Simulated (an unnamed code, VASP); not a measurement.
# Two plane-wave programs on HfO3

File INCAR:

```
SYSTEM = HfO3
PREC = Accurate ; ENCUT = 600
EDIFF = 1E-6 ; ISMEAR = 0
SIGMA = 0.1 ; LREAL = .False.
LASPH = .True. ; NELM = 80
ALGO = Normal ; ISIF = 3
LWAVE = .False. ; LCHARG = .False.
GGA = PE ; IBRION = 2
NSW = 90 ; EDIFFG = -0.04
```

Contents of KPOINTS:

```
regular mesh
0
Gamma
  6 6 6
  0 0 0
```

The input POSCAR:

```
HfO3
1.0
    0.0000000000      3.0507509700      3.0507509700
    3.0507509700      0.0000000000      3.0507509700
    3.0507509700      3.0507509700      0.0000000000
Hf O
1 3
Direct
    0.5000000000      0.5000000000      0.5000000000
    0.0000000000      0.0000000000      0.0000000000
    0.2500000000      0.2500000000      0.2500000000
    0.7500000000      0.7500000000      0.7500000000
```

Input for the unnamed code:

```yaml
crystal:
  lattice:
    - [0.0, 3.05075097, 3.05075097]
    - [3.05075097, 0.0, 3.05075097]
    - [3.05075097, 3.05075097, 0.0]
  atoms:
    - { symbol: Hf, position: [0.5, 0.5, 0.5] }
    - { symbol: O, position: [0.0, 0.0, 0.0] }
    - { symbol: O, position: [0.25, 0.25, 0.25] }
    - { symbol: O, position: [0.75, 0.75, 0.75] }
basis:
  ecutwfc: 420
kpoints:
  mp_grid: { grid: [6, 6, 6] }
hamiltonian:
  xc: pbe
scf:
  occupations: { method: gaussian, width: 0.1 }
  lower_state_search: "off"
output:
  forces: true
  stress: true
  eigenvalues: true
relax:
  adjacent_minimum: "off"
  f_tol: 0.04
  max_steps: 70
  cell: { stress_tol: 0.4 }
```

Alike in both runs: task relaxation of cell and atoms; functional PBE; k mesh 6 × 6 × 6; occupations gaussian, width 0.1 eV; no spin polarisation.

```csv
,VASP,unnamed code
version,VASP 6.6.1,unnamed code
potentials or method,"VASP PAW PBE potentials, release 64 (Hf_pv, O), cutoff 600 eV","scalar-relativistic, plane waves, PAW"
valence electrons in the cell,28,44
```

```csv
,VASP,unnamed code,unnamed code less VASP
"gap on the k mesh at the Fermi level, each at its own relaxed structure (eV)",none,none,-
relaxed volume (Å³/atom),9.22,9.34,+0.113
relaxed cell length with the largest relative difference (Å),3.737,3.752,+0.0152
```

A gap of «none» marks a metal or a gap that the smearing closes. VASP's potentials hold 28 valence electrons a cell and the unnamed code's 44, so a difference there can come from the potentials and not from the codes.

Spin-orbit coupling is off throughout. Noted on VASP's run: the volume moved by over 15 %.

Run times:

|  | unnamed code | VASP |
| --- | --- | --- |
| wall time | 21 s | not given |
| run on | 1 thread | 1 core |
| processor | AMD EPYC (Zen 3) | Intel Xeon 8259CL |
| launch command | `dft run input.yaml --threads 1 --pin off --max-ram 2560MiB --backend cpu --events-out ev --progress --plain --runs-dir out` | `mpirun -np 1 vasp_std > vasp.out` |

Each run was timed once on a host shared with other jobs, which can slow it. The unnamed code's time covers its whole relaxation, of 8 steps. The unnamed code was a development build.
